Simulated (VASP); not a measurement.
# Ac2TeO2 (P-3m1) in VASP: notebook

Runs on Ac2TeO2. Level: PBEsol. Tasks: relaxation of shape and atoms at fixed volume, single point.

Everything below comes from runs of VASP 6.6.1. Logs are shortened: lines on timing, memory, paths and dates and some standing lists are left out, and cuts for length are marked.

**1. The cell of the first run**

It takes space group P-3m1 (No. 164, trigonal). The conventional cell has a = 4.247 Å, b = 4.247 Å, c = 7.751 Å, α = 90.00°, β = 90.00°, γ = 120.00°. Ac (site symmetry 3m) has 4 O at 2.47 to 2.54 Å and 3 Te at 3.37 Å within 3.4 Å. Within 3.3 Å of O (site symmetry 3m) lie 4 Ac at 2.47 to 2.54 Å and 3 O at 3.05 Å. Te (site symmetry -3m) has 6 Ac at 3.37 Å and 6 O at 3.85 Å and 6 Te at 4.25 Å within 4.4 Å.

**2. Relaxation of shape and atoms at fixed volume, PBEsol**

INCAR reads:

```
PREC = Accurate
ENCUT = 600
EDIFF = 1E-6
ISMEAR = 0
SIGMA = 0.05
LREAL = F
LASPH = T
NELM = 100
ALGO = Normal
ISIF = 4
LWAVE = F
LCHARG = F
GGA = PS
IBRION = 2
NSW = 60
EDIFFG = -0.01
```

KPOINTS reads:

```
regular mesh
0
Gamma
  6 6 4
```

POSCAR reads:

```
Ac2TeO2
1.0
    4.2465189382      0.0000000000      0.0000000000
   -2.1232594691      3.6775932781      0.0000000000
    0.0000000000      0.0000000000      7.7505143739
Ac O Te
2 2 1
Direct
    0.3333333333      0.6666666667      0.2992101394
    0.6666666667      0.3333333333      0.7007898606
    0.3333333333      0.6666666667      0.6172551272
    0.6666666667      0.3333333333      0.3827448728
    0.0000000000      0.0000000000      0.0000000000
```

Potentials or basis: VASP PAW PBE potentials, release 64 (Ac, O, Te).

Launch:

```sh
$ cat potpaw_PBE.64/Ac/POTCAR potpaw_PBE.64/O/POTCAR potpaw_PBE.64/Te/POTCAR > POTCAR
$ mpirun -np 1 vasp_std > vasp.out
```

OUTCAR:

```text
PREC = Accurate
   ENCUT = 600
   EDIFF = 1E-6
   ISMEAR = 0
   LREAL = F
   LASPH = T
   NELM = 100
   ISIF = 4
   GGA = PS
   IBRION = 2
   NSW = 60
   EDIFFG = -0.01

 ion  position               nearest neighbor table
   1  0.333  0.667  0.299-   3 2.47   4 2.54   4 2.54   4 2.54   5 3.37   5 3.37   5 3.37
   2  0.667  0.333  0.701-   4 2.47   3 2.54   3 2.54   3 2.54   5 3.37   5 3.37   5 3.37
   3  0.333  0.667  0.617-   1 2.47   2 2.54   2 2.54   2 2.54
   4  0.667  0.333  0.383-   2 2.47   1 2.54   1 2.54   1 2.54
   5  0.000  0.000  0.000-   1 3.37   2 3.37   1 3.37   2 3.37   2 3.37   1 3.37

  LATTYP: Found a hexagonal cell.
 ALAT       =     4.2465189382
 C/A-ratio  =     1.8251453689

  Lattice vectors:

 A1 = (   4.2465189382,   0.0000000000,   0.0000000000)
 A2 = (  -2.1232594691,   3.6775932781,   0.0000000000)
 A3 = (   0.0000000000,   0.0000000000,   7.7505143739)

Analysis of symmetry for initial positions (statically):
=====================================================================
 Subroutine PRICEL returns:
 Original cell was already a primitive cell.

 Routine SETGRP: Setting up the symmetry group for a
 hexagonal supercell.

 Subroutine GETGRP returns: Found 12 space group operations
 (whereof 12 operations were pure point group operations)
 out of a pool of 24 trial point group operations.

The static configuration has the point symmetry D_3d.

Analysis of symmetry for dynamics (positions and initial velocities):
=====================================================================
 Subroutine PRICEL returns:
 Original cell was already a primitive cell.

 Routine SETGRP: Setting up the symmetry group for a
 hexagonal supercell.

 Subroutine GETGRP returns: Found 12 space group operations
 (whereof 12 operations were pure point group operations)
 out of a pool of 24 trial point group operations.

The dynamic configuration has the point symmetry D_3d.

 Subroutine INISYM returns: Found 12 space group operations
 (whereof 12 operations are pure point group operations),
 and found     1 'primitive' translations

----------------------------------------------------------------------------------------

                                     Primitive cell

  volume of cell :     121.0395

  direct lattice vectors                    reciprocal lattice vectors
     4.246518938  0.000000000  0.000000000     0.235486999  0.135958482  0.000000000
    -2.123259469  3.677593278  0.000000000     0.000000000  0.271916964  0.000000000
     0.000000000  0.000000000  7.750514374     0.000000000  0.000000000  0.129023695

  length of vectors
     4.246518938  4.246518938  7.750514374     0.271916964  0.271916964  0.129023695

  position of ions in fractional coordinates (direct lattice)
     0.333333333  0.666666667  0.299210139
     0.666666667  0.333333333  0.700789861
     0.333333333  0.666666667  0.617255127
     0.666666667  0.333333333  0.382744873
     0.000000000  0.000000000  0.000000000

  ion indices of the primitive-cell ions
   primitive index   ion index
                 1           1
                 2           2
                 3           3
                 4           4
                 5           5

----------------------------------------------------------------------------------------

 KPOINTS: regular mesh

Automatic generation of k-mesh.
 Grid dimensions read from file:
 generate k-points for:    6    6    4

 Generating k-lattice:

  Cartesian coordinates                     Fractional coordinates (reciprocal lattice)
     0.039247833  0.022659747  0.000000000     0.166666667 -0.000000000  0.000000000
     0.000000000  0.045319494  0.000000000     0.000000000  0.166666667  0.000000000
     0.000000000  0.000000000  0.032255924     0.000000000  0.000000000  0.250000000

  Length of vectors
     0.045319494  0.045319494  0.032255924

  Shift w.r.t. Gamma in fractional coordinates (k-lattice)
     0.000000000  0.000000000  0.000000000

 Subroutine IBZKPT returns following result:
 ===========================================

 Found     24 irreducible k-points:

 Following reciprocal coordinates:
            Coordinates               Weight
  0.000000  0.000000  0.000000      1.000000
  0.166667  0.000000  0.000000      6.000000
  0.333333  0.000000  0.000000      6.000000
  0.500000  0.000000  0.000000      3.000000
  0.166667  0.166667  0.000000      6.000000
  0.333333  0.166667  0.000000     12.000000
[... 16 lines left out ...]
  0.333333  0.166667  0.500000     12.000000
  0.333333  0.333333  0.500000      2.000000
   k-points           NKPTS =     24   k-points in BZ     NKDIM =     24   number of bands    NBANDS=     24
   number of dos      NEDOS =    301   number of ions     NIONS =      5
   total plane-waves  NPLWV =  82944
   dimension x,y,z NGX =    36 NGY =   36 NGZ =   64
   dimension x,y,z NGXF=    72 NGYF=   72 NGZF=  128
   ions per type =               2   2   1
   NGX,Y,Z   is equivalent  to a cutoff of  14.09, 14.09, 13.73 a.u.
   NGXF,Y,Z  is equivalent  to a cutoff of  28.19, 28.19, 27.46 a.u.
 SYSTEM =  unknown system
   PREC   = accura    normal or accurate (medium, high low for compatibility)
   ISTART =      0    job   : 0-new  1-cont  2-samecut
   ICHARG =      2    charge: 1-file 2-atom 10-const
   ISPIN  =      1    spin polarized calculation?
   LNONCOLLINEAR =      F non collinear calculations
   LSORBIT =      F    spin-orbit coupling
   LASPH  =      T    aspherical Exc in radial PAW
   ENCUT  =  600.0 eV  44.10 Ry    6.64 a.u.   8.48  8.48 15.48*2*pi/ulx,y,z
   NELM   =    100;   NELMIN=  2; NELMDL= -5     # of ELM steps
   EDIFF  = 0.1E-05   stopping-criterion for ELM
   LREAL  =      F    real-space projection
   EDIFFG = -.1E-01   stopping-criterion for IOM
   NSW    =     60    number of steps for IOM
   IBRION =      2    ionic relax: 0-MD 1-quasi-New 2-CG
   NFREE  =      1    steps in history (QN), initial steepest desc. (CG)
   ISIF   =      4    stress and relaxation
   ISYM   =      2    0-nonsym 1-usesym 2-fastsym
   POTIM  = 0.5000    time-step for ionic-motion
   TEBEG  =    0.0;   TEEND  =   0.0 temperature during run
   PSTRESS=    0.0 pullay stress
   NELECT =      40.0000    total number of electrons
   NUPDOWN=      -1.0000    fix difference up-down
   EMIN   =  10.00;   EMAX   =-10.00  energy-range for DOS
[... 5 lines left out ...]
     AMIX     =   0.40;   BMIX     =  1.00
     AMIX_MAG =   1.60;   BMIX_MAG =  1.00
  volume/ion in A,a.u.               =      24.21       163.36
  Fermi-wavevector in a.u.,A,eV,Ry     =   1.131842  2.138871 17.429959  1.281066
  Thomas-Fermi vector in A             =   2.268542
   LORBIT       =      0    0 simple, 1 ext, 2 COOP (PROOUT), +10 PAW based schemes
   GGA     = PS    functional components
   LHFCALC =     F    Hartree Fock is set to
   AEXX    =    0.0000 exact exchange contribution
   IVDW    =     0    specifies the selected vdW correction
   LEPSILON=     F    determine dielectric tensor
   LRPA    =     F    only Hartree local field effects (RPA)
 conjugate gradient relaxation of ions
 non-spin polarized calculation
 Gauss-broadening in eV      SIGMA  =   0.05
  energy-cutoff  :      600.00
  volume of cell :      121.04
 maximum number of plane-waves:      4069
 NGX is ok and might be reduce to    36
   NGX = 17   NGY = 17   NGZ = 31

--------------------------------------- Ionic step        1  -------------------------------------------

 number of electron      40.0000000 magnetization

 Free energy of the ion-electron system (eV)
  ---------------------------------------------------
  ext. energy  EPLUGINS =         0.00000000
  ---------------------------------------------------
  free energy    TOTEN  =       -37.43154980 eV

  energy without entropy =      -37.43154980  energy(sigma->0) =      -37.43154980

------------------------ aborting loop because EDIFF is reached ----------------------------------------

  FORCE on cell =-STRESS in cart. coord.  units (eV):
  Direction    XX          YY          ZZ          XY          YZ          ZX
  --------------------------------------------------------------------------------------
  -------------------------------------------------------------------------------------
  Total       -0.0255763     -0.0255763      0.0333049      0.0000000     -0.0000000      0.0000000
  in kB       -0.3385480     -0.3385480      0.4408512      0.0000000     -0.0000000      0.0000000
  external PRESSURE =      -0.0787482 kB  Pullay stress =       0.0000000 kB

 VOLUME and BASIS-vectors are now :
 -----------------------------------------------------------------------------
  energy-cutoff  :      600.00
  volume of cell :      121.04
      direct lattice vectors                 reciprocal lattice vectors
     4.246518938  0.000000000  0.000000000     0.235486999  0.135958482  0.000000000
    -2.123259469  3.677593278  0.000000000     0.000000000  0.271916964  0.000000000
     0.000000000  0.000000000  7.750514374     0.000000000  0.000000000  0.129023695

 POSITION                                       TOTAL-FORCE (eV/Angst)
 -----------------------------------------------------------------------------------
     -0.00000      2.45173      2.31903        -0.000000      0.000000      0.004028
      2.12326      1.22586      5.43148         0.000000      0.000000     -0.004028
     -0.00000      2.45173      4.78404        -0.000000      0.000000      0.011625
      2.12326      1.22586      2.96647         0.000000     -0.000000     -0.011625
      0.00000      0.00000      0.00000         0.000000      0.000000      0.000000
 -----------------------------------------------------------------------------------
    total drift:                               -0.000000     -0.000000     -0.000000

  FREE ENERGIE OF THE ION-ELECTRON SYSTEM (eV)
  ---------------------------------------------------
  free  energy   TOTEN  =       -37.4315497959 eV

  energy  without entropy=      -37.4315497959  energy(sigma->0) =      -37.43154980

--------------------------------------- Ionic step        2  -------------------------------------------

 number of electron      40.0000000 magnetization

 Free energy of the ion-electron system (eV)
  ---------------------------------------------------
  ext. energy  EPLUGINS =         0.00000000
  ---------------------------------------------------
  free energy    TOTEN  =       -37.43157944 eV

  energy without entropy =      -37.43157944  energy(sigma->0) =      -37.43157944

 E-fermi :   6.2211     XC(G=0): -10.0664

 val. band max:        5.8893541849   @ k =   0.0000   0.0000   0.5000
 cond. band min:       6.9629912967   @ k =   0.0000   0.0000   0.0000
 fundamental gap:      1.0736371119
 Fermi energy:         6.2210986449

 k-point     1 :       0.0000    0.0000    0.0000
  band No.  band energies     occupation
      1     -28.0514      2.00000
      2     -27.9694      2.00000
      3     -12.1726      2.00000
      4     -11.4185      2.00000
      5      -7.8125      2.00000
      6      -7.8125      2.00000
[... 16 lines left out ...]
     23       9.5442      0.00000
     24       9.5442      0.00000

 k-point     2 :       0.1667    0.0000    0.0000
  band No.  band energies     occupation
      1     -28.0358      2.00000
      2     -27.9633      2.00000
      3     -12.2380      2.00000
      4     -11.6409      2.00000
      5      -8.1220      2.00000
      6      -7.8899      2.00000
[... 16 lines left out ...]
     23       9.9670      0.00000
     24      10.0427      0.00000
[... 565 lines left out ...]
     23       9.8345      0.00000
     24      10.2320      0.00000

 k-point    24 :       0.3333    0.3333    0.5000
  band No.  band energies     occupation
      1     -27.9613      2.00000
      2     -27.9613      2.00000
      3     -12.3672      2.00000
      4     -12.3672      2.00000
      5      -8.4700      2.00000
      6      -8.2221      2.00000
[... 16 lines left out ...]
     23      10.0384      0.00000
     24      10.0384      0.00000

------------------------ aborting loop because EDIFF is reached ----------------------------------------

  FORCE on cell =-STRESS in cart. coord.  units (eV):
  Direction    XX          YY          ZZ          XY          YZ          ZX
  --------------------------------------------------------------------------------------
  -------------------------------------------------------------------------------------
  Total       -0.0186870     -0.0186870      0.0102174     -0.0000000      0.0000000     -0.0000000
  in kB       -0.2473568     -0.2473568      0.1352451     -0.0000000      0.0000000     -0.0000000
  external PRESSURE =      -0.1198228 kB  Pullay stress =       0.0000000 kB

 VOLUME and BASIS-vectors are now :
 -----------------------------------------------------------------------------
  energy-cutoff  :      600.00
  volume of cell :      121.04
      direct lattice vectors                 reciprocal lattice vectors
     4.245714917 -0.000000000  0.000000000     0.235531594  0.135984229  0.000000000
    -2.122857459  3.676896975 -0.000000000     0.000000000  0.271968458  0.000000000
     0.000000000 -0.000000000  7.753450118    -0.000000000  0.000000000  0.128974841

 POSITION                                       TOTAL-FORCE (eV/Angst)
 -----------------------------------------------------------------------------------
     -0.00000      2.45126      2.32011         0.000000     -0.000000      0.001188
      2.12286      1.22563      5.43334        -0.000000      0.000000     -0.001188
     -0.00000      2.45126      4.78642         0.000000     -0.000000      0.004496
      2.12286      1.22563      2.96703        -0.000000      0.000000     -0.004496
      0.00000     -0.00000      0.00000        -0.000000     -0.000000     -0.000000
 -----------------------------------------------------------------------------------
    total drift:                               -0.000000     -0.000000     -0.000000

  FREE ENERGIE OF THE ION-ELECTRON SYSTEM (eV)
  ---------------------------------------------------
  free  energy   TOTEN  =       -37.4315794359 eV

  energy  without entropy=      -37.4315794359  energy(sigma->0) =      -37.43157944

 reached required accuracy - stopping structural energy minimisation
```

Wall time 2.1 min (1 thread of Intel Xeon Platinum 8488C (Sapphire Rapids), shared host); peak memory 0.35 GiB.

Results:

```
Free energy                  : -37.4316 eV
Energy gained by relaxing    : 0.0 meV/atom
Ionic steps                  : 2
Pressure after relaxing      : 0.0 GPa
Largest force after relaxing : 0.004 eV/Å
Band gap on the k mesh       : 1.07 eV (least direct gap 1.18 eV)
```

Forces on the atoms (eV/Å):
```
Ac   0.000  0.000  0.001
Ac   0.000  0.000 -0.001
O    0.000  0.000  0.004
O    0.000  0.000 -0.004
Te   0.000  0.000  0.000
```

Final structure:
```yaml
crystal:
  lattice:
    - [4.24571, 0.00000, 0.00000]
    - [-2.12286, 3.67690, 0.00000]
    - [0.00000, 0.00000, 7.75345]
  atoms:
    - { symbol: Ac, position: [0.33333, 0.66667, 0.29924] }
    - { symbol: Ac, position: [0.66667, 0.33333, 0.70076] }
    - { symbol: O, position: [0.33333, 0.66667, 0.61733] }
    - { symbol: O, position: [0.66667, 0.33333, 0.38267] }
    - { symbol: Te, position: [0.00000, 0.00000, 0.00000] }
```

Levels at points of the mesh, in eV from the valence-band top:
| k point | band 18 | band 19 | band 20 | band 21 | band 22 | band 23 |
| --- | --- | --- | --- | --- | --- | --- |
| (0.00, 0.00, 0.00) | -1.22 | -0.11 | -0.11 | 1.07 | 3.63 | 3.65 |
| (0.50, 0.00, 0.00) | -2.44 | -1.63 | -0.71 | 1.82 | 3.43 | 4.12 |
| (0.00, 0.00, 0.50) | -2.45 | 0.00 | 0.00 | 1.96 | 2.62 | 4.05 |
| (0.50, 0.00, 0.50) | -2.01 | -1.53 | -0.82 | 2.43 | 2.44 | 4.17 |

Caveat: the PAW data sets were made with another functional, which shifts forces and pressure a little; spin-orbit coupling is left out, which moves the levels of the heavy elements. A k mesh can miss the band edges.

**3. Single point, PBEsol**

This run uses another cell than the first one, of 32.00 Å³/atom.

INCAR reads:

```
PREC     = Accurate       # precision mode
ENCUT    = 520            # plane-wave cutoff, eV
EDIFF    = 1E-7           # SCF threshold, eV
ISMEAR   = 0              # smearing method
SIGMA    = 0.05           # smearing width, eV
LREAL    = False          # projectors in reciprocal space
LASPH    = True           # aspherical terms in the spheres
NELM     = 100            # most SCF steps
ALGO     = Normal         # electronic algorithm
ISIF     = 2              # what is computed and relaxed
LWAVE    = False          # write WAVECAR
LCHARG   = False          # write CHGCAR
GGA      = PS             # functional
NBANDS   = 28             # bands
```

KPOINTS reads:

```
Automatic mesh
0
Gamma
  6 6 4
```

POSCAR reads:

```
Ac2TeO2
1.0
    4.7689304663      0.0000000000      0.0000000000
   -2.3844652332      4.1300149328      0.0000000000
    0.0000000000      0.0000000000      8.1226421661
Ac O Te
2 2 1
Direct
    0.3333333333      0.6666666667      0.2800000000
    0.6666666667      0.3333333333      0.7200000000
    0.3333333333      0.6666666667      0.6300000000
    0.6666666667      0.3333333333      0.3700000000
    0.0000000000      0.0000000000      0.0000000000
```

Potentials or basis: VASP PAW PBE potentials, release 64 (Ac, O, Te).

Launch:

```sh
$ cat potpaw_PBE.64/Ac/POTCAR potpaw_PBE.64/O/POTCAR potpaw_PBE.64/Te/POTCAR > POTCAR
$ mpirun -np 1 vasp_std > vasp.out
```

It took 1.9 min on 1 thread of Intel Xeon Platinum 8488C (Sapphire Rapids), shared host; peak memory 0.34 GiB.

Results (log left out):

* Free energy: -34.7311 eV
* Pressure: -13.9 GPa
* Largest force: 2.175 eV/Å
* Band gap on the k mesh: 2.00 eV (least direct gap 2.04 eV)

Forces on the atoms (eV/Å):
```
Ac   0.000  0.000  2.175
Ac   0.000  0.000 -2.175
O    0.000  0.000 -0.217
O    0.000  0.000  0.217
Te   0.000  0.000  0.000
```

Stress tensor (GPa, compression positive):
```
-14.51   0.00   0.00
  0.00 -14.51   0.00
  0.00   0.00 -12.79
```

Levels at points of the mesh, in eV from the valence-band top:
```csv
k point,band 16,band 17,band 18,band 19,band 20,band 21,band 22,band 23,band 24,band 25
"(0.00, 0.00, 0.00)",-1.35,-1.34,-0.07,-0.05,-0.05,2.00,3.12,3.67,3.67,4.67
"(0.50, 0.00, 0.00)",-1.04,-0.65,-0.61,-0.55,-0.50,2.60,3.90,4.52,4.61,4.68
"(0.00, 0.00, 0.50)",-1.18,-1.11,-0.76,0.00,0.00,2.78,3.54,3.85,3.85,3.87
"(0.50, 0.00, 0.50)",-1.08,-0.86,-0.71,-0.56,-0.31,3.08,3.49,4.27,4.38,4.90
```

Caveat: the cell stands under tension; the PAW data sets were made with another functional, which shifts forces and pressure a little; spin-orbit coupling is left out, which moves the levels of the heavy elements.

(Part 1 of 2 ends here.)
